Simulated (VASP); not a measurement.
# Ge (Imma) in VASP: further runs, part 2 of 2

VASP 6.6.1. The steps go on from the part before.

## Step 3: Single point, PBEsol

This run uses another cell than the first one, of 26.88 Å³/atom.

INCAR

```
SYSTEM = Ge
PREC = Accurate
ENCUT = 410
EDIFF = 1E-6
ISMEAR = -1
SIGMA = 0.05
LREAL = .FALSE.
LASPH = .TRUE.
NELM = 120
ALGO = Normal
ISIF = 2
LWAVE = .FALSE.
LCHARG = .FALSE.
GGA = PS
NBANDS = 36
GGA_COMPAT = .FALSE.
```

KPOINTS

```
Automatic mesh
0
G
  6 4 6
  0 0 0
```

POSCAR

```
Ge
1.0
    3.2697510000     -3.2697510000      0.0000000000
    0.0000000000      0.0000000000      6.5395030000
   -2.5138300000     -2.5138300000      0.0000000000
Ge
4
Direct
    0.0000000000      0.0000000000      0.0000000000
    0.0000000000      0.2500000000      0.5000000000
    0.5000000000      0.5000000000      0.5000000000
    0.5000000000      0.7500000000      0.0000000000
```

Potentials or basis: VASP PAW PBE potentials, release 64 (Ge_d).

Command:

```
> cat potpaw_PBE.64/Ge_d/POTCAR > POTCAR
> mpirun -np 1 vasp_std > vasp.out
```

OUTCAR:

```text
SYSTEM = Ge
   PREC = Accurate
   ENCUT = 410
   EDIFF = 1E-6
   ISMEAR = -1
   LREAL = .FALSE.
   LASPH = .TRUE.
   NELM = 120
   ISIF = 2
   GGA = PS

 ion  position               nearest neighbor table
   1  0.000  0.000  0.000-   2 2.42   2 2.42   4 2.83   4 2.83
   2  0.000  0.250  0.500-   1 2.42   1 2.42   3 2.83   3 2.83
   3  0.500  0.500  0.500-   4 2.42   4 2.42   2 2.83   2 2.83
   4  0.500  0.750  0.000-   3 2.42   3 2.42   1 2.83   1 2.83

  LATTYP: Found a simple orthorhombic cell.
 ALAT       =     3.5550924795
 B/A-ratio  =     1.3007049005
 C/A-ratio  =     1.8394747922

  Lattice vectors:

 A1 = (  -2.5138300000,  -2.5138300000,   0.0000000000)
 A2 = (   3.2697510000,  -3.2697510000,   0.0000000000)
 A3 = (   0.0000000000,   0.0000000000,   6.5395030000)

Analysis of symmetry for initial positions (statically):
=====================================================================
 Subroutine PRICEL returns following result:

  LATTYP: Found a body centered orthorhombic cell.
 ALAT       =     3.5550924795
 B/A-ratio  =     1.3007049005
 C/A-ratio  =     1.8394747922

  Lattice vectors:

 A1 = (  -0.3779605000,   2.8917905000,  -3.2697515000)
 A2 = (   0.3779605000,  -2.8917905000,  -3.2697515000)
 A3 = (  -2.8917905000,   0.3779605000,   3.2697515000)

   2 primitive cells build up your supercell.

 Routine SETGRP: Setting up the symmetry group for a
 simple orthorhombic supercell.

 Subroutine GETGRP returns: Found  8 space group operations
 (whereof  4 operations were pure point group operations)
 out of a pool of  8 trial point group operations.

The static configuration has the point symmetry C_2v.
 The point group associated with its full space group is D_2h.

Analysis of symmetry for dynamics (positions and initial velocities):
=====================================================================
 Subroutine PRICEL returns following result:

  LATTYP: Found a body centered orthorhombic cell.
 ALAT       =     3.5550924795
 B/A-ratio  =     1.3007049005
 C/A-ratio  =     1.8394747922

  Lattice vectors:

 A1 = (  -0.3779605000,   2.8917905000,  -3.2697515000)
 A2 = (   0.3779605000,  -2.8917905000,  -3.2697515000)
 A3 = (  -2.8917905000,   0.3779605000,   3.2697515000)

   2 primitive cells build up your supercell.

 Routine SETGRP: Setting up the symmetry group for a
 simple orthorhombic supercell.

 Subroutine GETGRP returns: Found  8 space group operations
 (whereof  4 operations were pure point group operations)
 out of a pool of  8 trial point group operations.

The dynamic configuration has the point symmetry C_2v.
 The point group associated with its full space group is D_2h.

 Subroutine INISYM returns: Found  8 space group operations
 (whereof  4 operations are pure point group operations),
 and found     2 'primitive' translations

----------------------------------------------------------------------------------------

                                     Primitive cell

  volume of cell :      53.7521

  direct lattice vectors                    reciprocal lattice vectors
    -0.377960500  2.891790500 -3.269751500    -0.152916843  0.152916843 -0.152916820
     0.377960500 -2.891790500 -3.269751500    -0.198899687 -0.198899687 -0.152916820
    -2.891790500  0.377960500  3.269751500    -0.351816530 -0.045982844  0.000000000

[... 36 lines left out ...]
 Found     48 irreducible k-points:

 Following reciprocal coordinates:
            Coordinates               Weight
  0.000000  0.000000  0.000000      1.000000
  0.166667  0.000000  0.000000      2.000000
  0.333333  0.000000  0.000000      2.000000
  0.500000  0.000000  0.000000      1.000000
  0.000000  0.250000  0.000000      2.000000
  0.166667  0.250000  0.000000      4.000000
[... 16 lines left out ...]
  0.333333  0.500000  0.166667      4.000000
  0.500000  0.500000  0.166667      2.000000
 [... further k-points ...]
   k-points           NKPTS =     48   k-points in BZ     NKDIM =     48   number of bands    NBANDS=     36
   number of dos      NEDOS =    301   number of ions     NIONS =      4
   total plane-waves  NPLWV =  36864
   dimension x,y,z NGX =    32 NGY =   48 NGZ =   24
   dimension x,y,z NGXF=    64 NGYF=   96 NGZF=   48
   ions per type =               4
   NGX,Y,Z   is equivalent  to a cutoff of  11.50, 12.20, 11.22 a.u.
   NGXF,Y,Z  is equivalent  to a cutoff of  23.01, 24.40, 22.45 a.u.
 SYSTEM =  Ge
   PREC   = accura    normal or accurate (medium, high low for compatibility)
   ISTART =      0    job   : 0-new  1-cont  2-samecut
   ICHARG =      2    charge: 1-file 2-atom 10-const
   ISPIN  =      1    spin polarized calculation?
   LNONCOLLINEAR =      F non collinear calculations
   LSORBIT =      F    spin-orbit coupling
   LASPH  =      T    aspherical Exc in radial PAW
   ENCUT  =  410.0 eV  30.13 Ry    5.49 a.u.   7.63 10.80  5.87*2*pi/ulx,y,z
   NELM   =    120;   NELMIN=  2; NELMDL= -5     # of ELM steps
   EDIFF  = 0.1E-05   stopping-criterion for ELM
   LREAL  =      F    real-space projection
   EDIFFG = 0.1E-04   stopping-criterion for IOM
   NSW    =      0    number of steps for IOM
   IBRION =     -1    ionic relax: 0-MD 1-quasi-New 2-CG
   NFREE  =      0    steps in history (QN), initial steepest desc. (CG)
   ISIF   =      2    stress and relaxation
   ISYM   =      2    0-nonsym 1-usesym 2-fastsym
   POTIM  = 0.5000    time-step for ionic-motion
   TEBEG  =    0.0;   TEEND  =   0.0 temperature during run
   PSTRESS=    0.0 pullay stress
   NELECT =      56.0000    total number of electrons
   NUPDOWN=      -1.0000    fix difference up-down
   EMIN   =  10.00;   EMAX   =-10.00  energy-range for DOS
   EFERMI =   0.00;   METHOD = LEGACY
   ISMEAR =    -1;   SIGMA  =   0.05  broadening in eV -4-tet -1-fermi 0-gaus
   EFERMI_NEDOS =   21; number of points for ismear=-14 and -15
   IALGO  =     38    algorithm
   IMIX   =      4    mixing-type and parameters
     AMIX     =   0.40;   BMIX     =  1.00
     AMIX_MAG =   1.60;   BMIX_MAG =  1.00
  volume/ion in A,a.u.               =      26.88       181.37
  Fermi-wavevector in a.u.,A,eV,Ry     =   1.317232  2.489208 23.607484  1.735101
  Thomas-Fermi vector in A             =   2.447288
   LORBIT       =      0    0 simple, 1 ext, 2 COOP (PROOUT), +10 PAW based schemes
   GGA     = PS    functional components
   LHFCALC =     F    Hartree Fock is set to
   AEXX    =    0.0000 exact exchange contribution
   IVDW    =     0    specifies the selected vdW correction
   LEPSILON=     F    determine dielectric tensor
   LRPA    =     F    only Hartree local field effects (RPA)
 non-spin polarized calculation
  energy-cutoff  :      410.00
  volume of cell :      107.50
 maximum number of plane-waves:      2048
 NGX is ok and might be reduce to    32
   NGX = 15   NGY = 21   NGZ = 11

 number of electron      55.9999982 magnetization

 Free energy of the ion-electron system (eV)
  ---------------------------------------------------
  ext. energy  EPLUGINS =         0.00000000
  ---------------------------------------------------
  free energy    TOTEN  =       -18.07547772 eV

  energy without entropy =      -18.05769797  energy(sigma->0) =      -18.06658784

 E-fermi :   3.4792     XC(G=0):  -9.3485

 val. band max:        3.4658079877   @ k =   0.1667   0.5000   0.0000
 cond. band min:       3.4904512104   @ k =   0.0000   0.2500   0.1667
 fundamental gap:      0.0246432227
 Fermi energy:         3.4791598855

 k-point     1 :       0.0000    0.0000    0.0000
  band No.  band energies     occupation
      1     -21.4159      2.00000
      2     -21.4062      2.00000
      3     -21.3164      2.00000
      4     -21.3079      2.00000
      5     -21.3067      2.00000
      6     -21.3005      2.00000
[... 925 lines left out ...]
     35       9.8451      0.00000
     36       9.8451      0.00000

 [... further k-points ...]

------------------------ aborting loop because EDIFF is reached ----------------------------------------

  FORCE on cell =-STRESS in cart. coord.  units (eV):
  Direction    XX          YY          ZZ          XY          YZ          ZX
  --------------------------------------------------------------------------------------
  -------------------------------------------------------------------------------------
  Total       -1.4396011     -1.4396011     -4.2621466      6.2997953      0.0000000      0.0000000
  in kB      -21.4549464    -21.4549464    -63.5204616     93.8883475      0.0000000      0.0000000
  external PRESSURE =     -35.4767848 kB  Pullay stress =       0.0000000 kB

 VOLUME and BASIS-vectors are now :
 -----------------------------------------------------------------------------
  energy-cutoff  :      410.00
  volume of cell :      107.50
      direct lattice vectors                 reciprocal lattice vectors
     3.269751000 -3.269751000  0.000000000     0.152916843 -0.152916843  0.000000000
     0.000000000  0.000000000  6.539503000     0.000000000  0.000000000  0.152916820
    -2.513830000 -2.513830000  0.000000000    -0.198899687 -0.198899687  0.000000000

 POSITION                                       TOTAL-FORCE (eV/Angst)
 -----------------------------------------------------------------------------------
      0.00000      0.00000      0.00000        -0.000000      0.000000     -1.412111
     -1.25692     -1.25692      1.63488        -0.000000     -0.000000      1.412111
      0.37796     -2.89179      3.26975         0.000000      0.000000     -1.412111
      1.63488     -1.63488      4.90463        -0.000000      0.000000      1.412111
 -----------------------------------------------------------------------------------
    total drift:                               -0.000000     -0.000000      0.000000

  FREE ENERGIE OF THE ION-ELECTRON SYSTEM (eV)
  ---------------------------------------------------
  free  energy   TOTEN  =       -18.0754777170 eV

  energy  without entropy=      -18.0576979726  energy(sigma->0) =      -18.06658784
```

OSZICAR:

```text
N       E                     dE             d eps       ncg     rms          rms(c)
DAV:   1     0.468858128178E+03    0.46886E+03   -0.25053E+04  3892   0.358E+03
DAV:   2     0.630533031791E+02   -0.40580E+03   -0.39655E+03  3456   0.740E+02
DAV:   3    -0.141309017096E+02   -0.77184E+02   -0.76310E+02  3852   0.193E+02
DAV:   4    -0.182149830032E+02   -0.40841E+01   -0.40706E+01  4036   0.525E+01
DAV:   5    -0.182991894638E+02   -0.84206E-01   -0.84184E-01  3860   0.839E+00    0.370E+00
DAV:   6    -0.181325268313E+02    0.16666E+00   -0.11831E-01  3872   0.310E+00    0.208E+00
DAV:   7    -0.180743917590E+02    0.58135E-01   -0.17816E-01  3904   0.296E+00    0.278E-01
DAV:   8    -0.180752830772E+02   -0.89132E-03   -0.36171E-02  3808   0.175E+00    0.131E-01
DAV:   9    -0.180753651584E+02   -0.82081E-04   -0.22074E-03  3984   0.531E-01    0.763E-02
DAV:  10    -0.180754573628E+02   -0.92204E-04   -0.23869E-04  4608   0.112E-01    0.225E-02
DAV:  11    -0.180754779162E+02   -0.20553E-04   -0.34169E-05  3788   0.412E-02    0.786E-03
DAV:  12    -0.180754777170E+02    0.19916E-06   -0.18873E-06  3012   0.146E-02
   1 F= -.18075478E+02 E0= -.18066588E+02  d E =-.177797E-01
```

Run time: 59 s. Hardware: 1 thread of Intel Xeon 8481C, shared host; peak memory 0.23 GiB.

Results:

```
Free energy            : -18.0755 eV
Pressure               : -3.5 GPa
Largest force          : 1.412 eV/Å
Band gap on the k mesh : zero (bands 28 and 29 overlap by 1.75 eV)
```

Forces in eV/Å, atoms in the order of the input:
```
Ge   0.000  0.000 -1.412
Ge   0.000  0.000  1.412
Ge   0.000  0.000 -1.412
Ge   0.000  0.000  1.412
```

Levels at points of the mesh, in eV from the Fermi level:
```tsv
k point	band 25	band 26	band 27	band 28	band 29	band 30	band 31	band 32
(0.00, 0.00, 0.00)	-2.55	-1.16	-0.65	-0.10	0.11	0.49	0.85	3.16
(0.50, 0.00, 0.00)	-3.79	-3.79	0.12	0.12	3.13	3.13	3.43	3.43
(0.00, 0.50, 0.00)	-2.33	-2.33	-0.06	-0.06	0.79	0.79	3.22	3.22
(0.50, 0.50, 0.00)	-1.52	-1.52	-0.68	-0.68	0.14	0.14	4.11	4.11
(0.00, 0.00, 0.50)	-3.57	-3.57	-1.06	-1.06	0.51	0.51	3.24	3.24
(0.50, 0.00, 0.50)	-2.82	-2.82	-2.82	-2.82	0.45	0.45	0.45	0.45
(0.00, 0.50, 0.50)	-2.28	-2.28	-1.20	-1.20	-0.99	-0.99	2.67	2.67
(0.50, 0.50, 0.50)	-3.24	-3.24	-3.24	-3.24	2.38	2.38	2.38	2.38
```

Caveat: the cell stands under tension; the PAW data sets were made with another functional, which shifts forces and pressure a little.

The gap in the log of VASP goes by the Fermi energy; the results here count the filled bands.